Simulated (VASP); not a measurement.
# ZnO (P6_3mc) in VASP: further runs

Runs on ZnO. Level: PBE. Tasks: single point.

Everything below comes from runs of VASP 6.6.1. Logs are shortened: lines on timing, memory, paths and dates and some standing lists are left out, and cuts for length are marked.

**Experimental background.**

“Electronic structure of alkaline earth and post-transition metal oxides”, 2009, arxiv:0908.1581 quotes, for a bulk crystal of ZnO: band gap 3.37 eV.

The runs below are set against these values where they give the same quantity.

## Step 1: The cell of the first run

The structure is hexagonal, space group P6_3mc (No. 186). Conventional cell: a = 3.249 Å, b = 3.249 Å, c = 5.206 Å, α = 90.00°, β = 90.00°, γ = 120.00°. Zn (site symmetry 3m) has 4 O at 1.97 to 1.98 Å within 2.6 Å. Within 2.6 Å of O (site symmetry 3m) lie 4 Zn at 1.97 to 1.98 Å.

## Step 2: Single point, PBE

The input, INCAR:

```
PREC = Accurate ; ENCUT = 600
EDIFF = 1E-6 ; ISMEAR = 1
SIGMA = 0.02 ; LREAL = False
LASPH = True ; NELM = 120
ALGO = Normal ; ISIF = 2
LWAVE = False ; LCHARG = False
GGA = PE ; NBANDS = 26
GGA_COMPAT = False
```

The input, KPOINTS:

```
Automatic mesh
0
Gamma
  7 7 4
```

The input, POSCAR:

```
ZnO
1.0
    3.2493080000      0.0000000000      0.0000000000
   -1.6246540000      2.8139830000      0.0000000000
    0.0000000000      0.0000000000      5.2057090000
Zn O
2 2
Direct
    0.3333333333      0.6666666667      0.5000000000
    0.6666666667      0.3333333333      0.0000000000
    0.6666666667      0.3333333333      0.3790100000
    0.3333333333      0.6666666667      0.8790100000
```

Potentials or basis: VASP PAW PBE potentials, release 64 (Zn, O).

Command:

```console
$ cat potpaw_PBE.64/Zn/POTCAR potpaw_PBE.64/O/POTCAR > POTCAR
$ mpirun -np 1 vasp_std > vasp.out
```

OUTCAR:

```text
PREC = Accurate
   ENCUT = 600
   EDIFF = 1E-6
   ISMEAR = 1
   LREAL = False
   LASPH = True
   NELM = 120
   ISIF = 2
   GGA = PE

 ion  position               nearest neighbor table
   1  0.333  0.667  0.500-   4 1.97   3 1.98   3 1.98   3 1.98
   2  0.667  0.333  0.000-   3 1.97   4 1.98   4 1.98   4 1.98
   3  0.667  0.333  0.379-   2 1.97   1 1.98   1 1.98   1 1.98
   4  0.333  0.667  0.879-   1 1.97   2 1.98   2 1.98   2 1.98

  LATTYP: Found a hexagonal cell.
 ALAT       =     3.2493080000
 C/A-ratio  =     1.6020977390

  Lattice vectors:

 A1 = (   3.2493080000,   0.0000000000,   0.0000000000)
 A2 = (  -1.6246540000,   2.8139830000,   0.0000000000)
 A3 = (   0.0000000000,   0.0000000000,   5.2057090000)

Analysis of symmetry for initial positions (statically):
=====================================================================
 Subroutine PRICEL returns:
 Original cell was already a primitive cell.

 Routine SETGRP: Setting up the symmetry group for a
 hexagonal supercell.

 Subroutine GETGRP returns: Found 12 space group operations
 (whereof  6 operations were pure point group operations)
 out of a pool of 24 trial point group operations.

The static configuration has the point symmetry C_3v.
 The point group associated with its full space group is C_6v.

Analysis of symmetry for dynamics (positions and initial velocities):
=====================================================================
 Subroutine PRICEL returns:
 Original cell was already a primitive cell.

 Routine SETGRP: Setting up the symmetry group for a
 hexagonal supercell.

 Subroutine GETGRP returns: Found 12 space group operations
 (whereof  6 operations were pure point group operations)
 out of a pool of 24 trial point group operations.

The dynamic configuration has the point symmetry C_3v.
 The point group associated with its full space group is C_6v.

 Subroutine INISYM returns: Found 12 space group operations
 (whereof  6 operations are pure point group operations),
 and found     1 'primitive' translations

----------------------------------------------------------------------------------------

                                     Primitive cell

  volume of cell :      47.5984

  direct lattice vectors                    reciprocal lattice vectors
     3.249308000  0.000000000  0.000000000     0.307757836  0.177684087  0.000000000
    -1.624654000  2.813983000  0.000000000     0.000000000  0.355368174  0.000000000
     0.000000000  0.000000000  5.205709000     0.000000000  0.000000000  0.192096792

  length of vectors
     3.249308000  3.249307764  5.205709000     0.355368148  0.355368174  0.192096792

  position of ions in fractional coordinates (direct lattice)
     0.333333333  0.666666667  0.500000000
     0.666666667  0.333333333  0.000000000
     0.666666667  0.333333333  0.379010000
     0.333333333  0.666666667  0.879010000

  ion indices of the primitive-cell ions
   primitive index   ion index
                 1           1
                 2           2
                 3           3
                 4           4

----------------------------------------------------------------------------------------

 KPOINTS: Automatic mesh

Automatic generation of k-mesh.
 Grid dimensions read from file:
 generate k-points for:    7    7    4

 Generating k-lattice:

  Cartesian coordinates                     Fractional coordinates (reciprocal lattice)
     0.043965405  0.025383441  0.000000000     0.142857143  0.000000000  0.000000000
     0.000000000  0.050766882  0.000000000     0.000000000  0.142857143  0.000000000
     0.000000000  0.000000000  0.048024198     0.000000000  0.000000000  0.250000000

  Length of vectors
     0.050766878  0.050766882  0.048024198

  Shift w.r.t. Gamma in fractional coordinates (k-lattice)
     0.000000000  0.000000000  0.000000000

 Subroutine IBZKPT returns following result:
 ===========================================

 Found     24 irreducible k-points:

 Following reciprocal coordinates:
            Coordinates               Weight
  0.000000  0.000000  0.000000      1.000000
  0.142857  0.000000  0.000000      6.000000
  0.285714  0.000000  0.000000      6.000000
  0.428571 -0.000000  0.000000      6.000000
  0.142857  0.142857  0.000000      6.000000
  0.285714  0.142857  0.000000     12.000000
[... 16 lines left out ...]
  0.428571  0.142857  0.500000      6.000000
  0.285714  0.285714  0.500000      6.000000
   k-points           NKPTS =     24   k-points in BZ     NKDIM =     24   number of bands    NBANDS=     26
   number of dos      NEDOS =    301   number of ions     NIONS =      4
   total plane-waves  NPLWV =  32928
   dimension x,y,z NGX =    28 NGY =   28 NGZ =   42
   dimension x,y,z NGXF=    56 NGYF=   56 NGZF=   84
   ions per type =               2   2
   NGX,Y,Z   is equivalent  to a cutoff of  14.33, 14.33, 13.41 a.u.
   NGXF,Y,Z  is equivalent  to a cutoff of  28.65, 28.65, 26.83 a.u.
 SYSTEM =  unknown system
   PREC   = accura    normal or accurate (medium, high low for compatibility)
   ISTART =      0    job   : 0-new  1-cont  2-samecut
   ICHARG =      2    charge: 1-file 2-atom 10-const
   ISPIN  =      1    spin polarized calculation?
   LNONCOLLINEAR =      F non collinear calculations
   LSORBIT =      F    spin-orbit coupling
   LASPH  =      T    aspherical Exc in radial PAW
   ENCUT  =  600.0 eV  44.10 Ry    6.64 a.u.   6.49  6.49 10.40*2*pi/ulx,y,z
   NELM   =    120;   NELMIN=  2; NELMDL= -5     # of ELM steps
   EDIFF  = 0.1E-05   stopping-criterion for ELM
   LREAL  =      F    real-space projection
   EDIFFG = 0.1E-04   stopping-criterion for IOM
   NSW    =      0    number of steps for IOM
   IBRION =     -1    ionic relax: 0-MD 1-quasi-New 2-CG
   NFREE  =      0    steps in history (QN), initial steepest desc. (CG)
   ISIF   =      2    stress and relaxation
   ISYM   =      2    0-nonsym 1-usesym 2-fastsym
   POTIM  = 0.5000    time-step for ionic-motion
   TEBEG  =    0.0;   TEEND  =   0.0 temperature during run
   PSTRESS=    0.0 pullay stress
   NELECT =      36.0000    total number of electrons
   NUPDOWN=      -1.0000    fix difference up-down
   EMIN   =  10.00;   EMAX   =-10.00  energy-range for DOS
   EFERMI =   0.00;   METHOD = LEGACY
   ISMEAR =     1;   SIGMA  =   0.02  broadening in eV -4-tet -1-fermi 0-gaus
   EFERMI_NEDOS =   21; number of points for ismear=-14 and -15
   IALGO  =     38    algorithm
   IMIX   =      4    mixing-type and parameters
     AMIX     =   0.40;   BMIX     =  1.00
     AMIX_MAG =   1.60;   BMIX_MAG =  1.00
  volume/ion in A,a.u.               =      11.90        80.30
  Fermi-wavevector in a.u.,A,eV,Ry     =   1.491574  2.818667 30.270162  2.224794
  Thomas-Fermi vector in A             =   2.604212
   LORBIT       =      0    0 simple, 1 ext, 2 COOP (PROOUT), +10 PAW based schemes
   GGA     = PE    functional components
   LHFCALC =     F    Hartree Fock is set to
   AEXX    =    0.0000 exact exchange contribution
   IVDW    =     0    specifies the selected vdW correction
   LEPSILON=     F    determine dielectric tensor
   LRPA    =     F    only Hartree local field effects (RPA)
 non-spin polarized calculation
 Methfessel and Paxton  Order N= 1 SIGMA  =   0.02
  energy-cutoff  :      600.00
  volume of cell :       47.60
 maximum number of plane-waves:      1616
 NGX is ok and might be reduce to    28

 number of electron      36.0000008 magnetization

 Free energy of the ion-electron system (eV)
  ---------------------------------------------------
  ext. energy  EPLUGINS =         0.00000000
  ---------------------------------------------------
  free energy    TOTEN  =       -17.82532719 eV

  energy without entropy =      -17.82533902  energy(sigma->0) =      -17.82533114

 E-fermi :   1.2168     XC(G=0): -10.9109

 val. band max:        1.1999535683   @ k =   0.0000   0.0000   0.0000
 cond. band min:       1.9903978761   @ k =   0.0000   0.0000   0.0000
 fundamental gap:      0.7904443078
 Fermi energy:         1.2167910062

 k-point     1 :       0.0000    0.0000    0.0000
  band No.  band energies     occupation
      1     -16.8883      2.00000
      2     -16.1569      2.00000
      3      -4.4878      2.00000
      4      -4.4878      2.00000
      5      -4.4485      2.00000
      6      -4.4266      2.00000
[... 18 lines left out ...]
     25      15.3276      0.00000
     26      15.3276      0.00000

 k-point     2 :       0.1429    0.0000    0.0000
  band No.  band energies     occupation
      1     -16.7794      2.00000
      2     -16.1107      2.00000
      3      -4.6073      2.00000
      4      -4.4266      2.00000
      5      -4.3912      2.00000
      6      -4.3256      2.00000
[... 18 lines left out ...]
     25      15.4480      0.00000
     26      15.5103      0.00000

 k-point     3 :       0.2857    0.0000    0.0000
  band No.  band energies     occupation
      1     -16.5125      2.00000
      2     -16.0184      2.00000
      3      -4.7770      2.00000
      4      -4.4169      2.00000
      5      -4.3088      2.00000
      6      -4.1668      2.00000
[... 18 lines left out ...]
     25      14.5934      0.00000
     26      15.3016      0.00000

 k-point     4 :       0.4286   -0.0000    0.0000
  band No.  band energies     occupation
      1     -16.2531      2.00000
      2     -15.9784      2.00000
      3      -4.7578      2.00000
      4      -4.4927      2.00000
      5      -4.2439      2.00000
      6      -3.9288      2.00000
[... 18 lines left out ...]
     25      14.4388      0.00000
     26      15.3751      0.00000
[... 496 lines left out ...]
      1     -16.1438      2.00000
      2     -16.1438      2.00000
      3      -4.8234      2.00000
      4      -4.8234      2.00000
      5      -4.1683      2.00000
      6      -4.1683      2.00000
[... 18 lines left out ...]
     25      15.0333      0.00000
     26      15.0333      0.00000

 k-point    23 :       0.4286    0.1429    0.5000
  band No.  band energies     occupation
      1     -16.0649      2.00000
      2     -16.0649      2.00000
      3      -4.7928      2.00000
      4      -4.7928      2.00000
      5      -4.1021      2.00000
      6      -4.1021      2.00000
[... 18 lines left out ...]
     25      15.4667      0.00000
     26      15.4667      0.00000

 k-point    24 :       0.2857    0.2857    0.5000
  band No.  band energies     occupation
      1     -16.0472      2.00000
      2     -16.0472      2.00000
      3      -4.6172      2.00000
      4      -4.6172      2.00000
      5      -4.2299      2.00000
      6      -4.2299      2.00000
[... 18 lines left out ...]
     25      16.2011      0.00000
     26      16.2011      0.00000

------------------------ aborting loop because EDIFF is reached ----------------------------------------

  FORCE on cell =-STRESS in cart. coord.  units (eV):
  Direction    XX          YY          ZZ          XY          YZ          ZX
  --------------------------------------------------------------------------------------
  -------------------------------------------------------------------------------------
  Total        1.5547669      1.5547666      2.0748687      0.0000000      0.0000000      0.0000000
  in kB       52.3339644     52.3339542     69.8407615      0.0000000      0.0000000      0.0000000
  external PRESSURE =      58.1695600 kB  Pullay stress =       0.0000000 kB

 VOLUME and BASIS-vectors are now :
 -----------------------------------------------------------------------------
  energy-cutoff  :      600.00
  volume of cell :       47.60
      direct lattice vectors                 reciprocal lattice vectors
     3.249308000  0.000000000  0.000000000     0.307757836  0.177684087  0.000000000
    -1.624654000  2.813983000  0.000000000     0.000000000  0.355368174  0.000000000
     0.000000000  0.000000000  5.205709000     0.000000000  0.000000000  0.192096792

 POSITION                                       TOTAL-FORCE (eV/Angst)
 -----------------------------------------------------------------------------------
     -0.00000      1.87599      2.60285        -0.000000     -0.000000     -0.074292
      1.62465      0.93799      0.00000         0.000000     -0.000000     -0.074292
      1.62465      0.93799      1.97302        -0.000000     -0.000000      0.074292
     -0.00000      1.87599      4.57587         0.000000      0.000000      0.074292
 -----------------------------------------------------------------------------------
    total drift:                                0.000000      0.000000     -0.001345

  FREE ENERGIE OF THE ION-ELECTRON SYSTEM (eV)
  ---------------------------------------------------
  free  energy   TOTEN  =       -17.8253271922 eV

  energy  without entropy=      -17.8253390247  energy(sigma->0) =      -17.82533114
```

Run time: 30 s. Hardware: 1 thread of Intel Xeon 8481C, shared host; peak memory 0.18 GiB.

What came out:

```
Free energy            : -17.8253 eV
Pressure               : 5.8 GPa
Largest force          : 0.074 eV/Å
Band gap on the k mesh : 0.79 eV
```

Forces in eV/Å, atoms in the order of the input:
```
Zn   0.000  0.000 -0.074
Zn   0.000  0.000 -0.074
O    0.000  0.000  0.074
O    0.000  0.000  0.074
```

Levels at points of the mesh, in eV from the valence-band top:
| k point | band 14 | band 15 | band 16 | band 17 | band 18 | band 19 | band 20 | band 21 | band 22 | band 23 |
| --- | --- | --- | --- | --- | --- | --- | --- | --- | --- | --- |
| (0.00, 0.00, 0.00) | -0.81 | -0.81 | -0.07 | 0.00 | 0.00 | 0.79 | 5.21 | 8.26 | 12.85 | 12.85 |
| (0.00, 0.00, 0.50) | -2.22 | -0.40 | -0.40 | -0.40 | -0.40 | 3.46 | 3.46 | 10.12 | 10.12 | 13.14 |

Caveat: the cell stands under pressure; semilocal functionals underestimate gaps, and a narrow one can read as zero. PBE gaps usually lie below the measured ones, often by a third to a half.

## Step 3: Single point, PBE

This run uses another cell than the first one, of 12.38 Å³/atom.

The input, INCAR:

```
SYSTEM = ZnO
PREC = Accurate
ENCUT = 600
EDIFF = 1E-6
ISMEAR = 1
SIGMA = 0.02
LREAL = .FALSE.
LASPH = .TRUE.
NELM = 120
ALGO = Normal
ISIF = 2
LWAVE = .FALSE.
LCHARG = .TRUE.
GGA = PE
LELF = .TRUE.
LVHAR = .TRUE.
NBANDS = 26
GGA_COMPAT = .FALSE.
```

The input, KPOINTS:

```
regular mesh
0
G
  7 7 4
  0 0 0
```

The input, POSCAR:

```
ZnO
1.0
    3.2920669561      0.0000000000      0.0000000000
   -1.6460334781      2.8510133386      0.0000000000
    0.0000000000      0.0000000000      5.2742130269
Zn O
2 2
Direct
    0.3333333333      0.6666666667      0.5000000000
    0.6666666667      0.3333333333      0.0000000000
    0.6666666667      0.3333333333      0.3790100000
    0.3333333333      0.6666666667      0.8790100000
```

Potentials or basis: VASP PAW PBE potentials, release 64 (Zn, O).

Command:

```console
$ cat potpaw_PBE.64/Zn/POTCAR potpaw_PBE.64/O/POTCAR > POTCAR
$ mpirun -np 1 vasp_std > vasp.out
```

Run time: 56 s. Hardware: 1 thread of Intel Xeon 8481C, shared host; peak memory 0.18 GiB.

It converged, with:

```yaml
Free_energy: -17.8632 eV
Pressure: 0.2 GPa
Largest_force: 0.060 eV/Å
Band_gap_on_the_k_mesh: 0.73 eV
```

Forces on the atoms (eV/Å):
```
Zn   0.000  0.000 -0.060
Zn   0.000  0.000 -0.060
O    0.000  0.000  0.060
O    0.000  0.000  0.060
```

Stress tensor (GPa, compression positive):
```
-0.32  0.00  0.00
 0.00 -0.32  0.00
 0.00  0.00  1.22
```

Levels at points of the mesh, in eV from the valence-band top:
| k point | band 16 | band 17 | band 18 | band 19 | band 20 | band 21 |
| --- | --- | --- | --- | --- | --- | --- |
| (0.00, 0.00, 0.00) | -0.06 | 0.00 | 0.00 | 0.73 | 5.06 | 8.13 |
| (0.00, 0.00, 0.50) | -0.38 | -0.38 | -0.38 | 3.37 | 3.37 | 9.96 |

Caveat: semilocal functionals underestimate gaps, and a narrow one can read as zero.

## Step 4: Single point, PBE

This run uses another cell than the first one, of 11.42 Å³/atom.

The input, INCAR:

```
PREC = Accurate
ENCUT = 600
EDIFF = 1E-6
ISMEAR = 1
SIGMA = 0.02
LREAL = False
LASPH = True
NELM = 120
ALGO = Normal
ISIF = 2
LWAVE = False
LCHARG = False
GGA = PE
NBANDS = 26
GGA_COMPAT = False
```

The input, KPOINTS:

```
Automatic mesh
0
Gamma
  7 7 4
```

The input, POSCAR:

```
ZnO
1.0
    3.2053930491      0.0000000000      0.0000000000
   -1.6026965246      2.7759515406      0.0000000000
    0.0000000000      0.0000000000      5.1353529565
Zn O
2 2
Direct
    0.3333333333      0.6666666667      0.5000000000
    0.6666666667      0.3333333333      0.0000000000
    0.6666666667      0.3333333333      0.3790100000
    0.3333333333      0.6666666667      0.8790100000
```

Command:

```console
$ cat potpaw_PBE.64/Zn/POTCAR potpaw_PBE.64/O/POTCAR > POTCAR
$ mpirun -np 1 vasp_std > vasp.out
```

It took 36 s on 1 thread of Intel Xeon 8481C, shared host; peak memory 0.19 GiB.

Results (log left out):

```yaml
Free_energy: -17.7134 eV
Pressure: 12.7 GPa
Largest_force: 0.090 eV/Å
Band_gap_on_the_k_mesh: 0.85 eV
```

Forces in eV/Å, atoms in the order of the input:
```
Zn   0.000  0.000 -0.090
Zn   0.000  0.000 -0.090
O    0.000  0.000  0.090
O    0.000  0.000  0.090
```

Stress tensor (GPa, compression positive):
```
12.03  0.00  0.00
 0.00 12.03  0.00
 0.00  0.00 14.02
```

Levels at points of the mesh, in eV from the valence-band top:
```tsv
k point	band 16	band 17	band 18	band 19	band 20	band 21
(0.00, 0.00, 0.00)	-0.08	0.00	0.00	0.85	5.36	8.40
(0.00, 0.00, 0.50)	-0.43	-0.43	-0.43	3.56	3.56	10.29
```

Caveat: the cell stands under pressure.

(Part 1 of 2 ends here.)
